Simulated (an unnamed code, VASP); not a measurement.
NbAg3 in VASP and in the unnamed code

```
CELL_PARAMETERS angstrom
0.00000 4.11779 0.00000
4.11779 0.00000 0.00000
2.05890 2.05890 -4.18108
ATOMIC_POSITIONS crystal
Ag 0.75000 0.25000 0.50000
Ag 0.25000 0.75000 0.50000
Ag 0.50000 0.50000 0.00000
Nb 0.00000 0.00000 0.00000
```

Alike in both runs: task relaxation of cell and atoms; functional r2SCAN; k mesh 5 × 5 × 5; no spin polarisation; Hubbard terms Nb d U = 2.89 eV.

```csv
,VASP,unnamed code
version,VASP 6.6.1,unnamed code
potentials or method,"VASP PAW PBE potentials, release 64 (Ag, Nb_sv), cutoff 600 eV",PAW plane waves
occupations,"fermi-dirac, width 0.1 eV",fermi-dirac
valence electrons in the cell,46,70
```

|  | VASP | unnamed code | unnamed code less VASP |
| --- | --- | --- | --- |
| gap on the k mesh at the Fermi level, each at its own relaxed structure (eV) | none | none | - |
| relaxed volume (Å³/atom) | 17.40 | 17.58 | +0.172 |
| relaxed cell length with the largest relative difference (Å) | 4.603 | 4.220 | -0.3830 |

VASP's potentials were made for PBE, not for r2SCAN. The programs project onto different local orbitals, so the same U acts differently, and such runs can settle in different states. A gap of «none» marks a metal or a gap that the smearing closes. VASP's potentials hold 46 valence electrons a cell and the unnamed code's 70, so a difference there can come from the potentials and not from the codes. The unnamed code's warnings: filled band counts differ across k points.

How long it took:

- unnamed code: 25 s of wall time on 1 thread of an AMD EPYC 9R45 (Zen 5), started by `dft run input.yaml --threads 1 --pin off --max-ram 2560MiB --backend cpu --events-out ev --progress --plain --runs-dir out`.

Each time is that of a single run on a host shared with other jobs, which can slow it. The unnamed code's time covers its whole relaxation, of 6 steps. The unnamed code was a development build. These times show the scale of the cost.
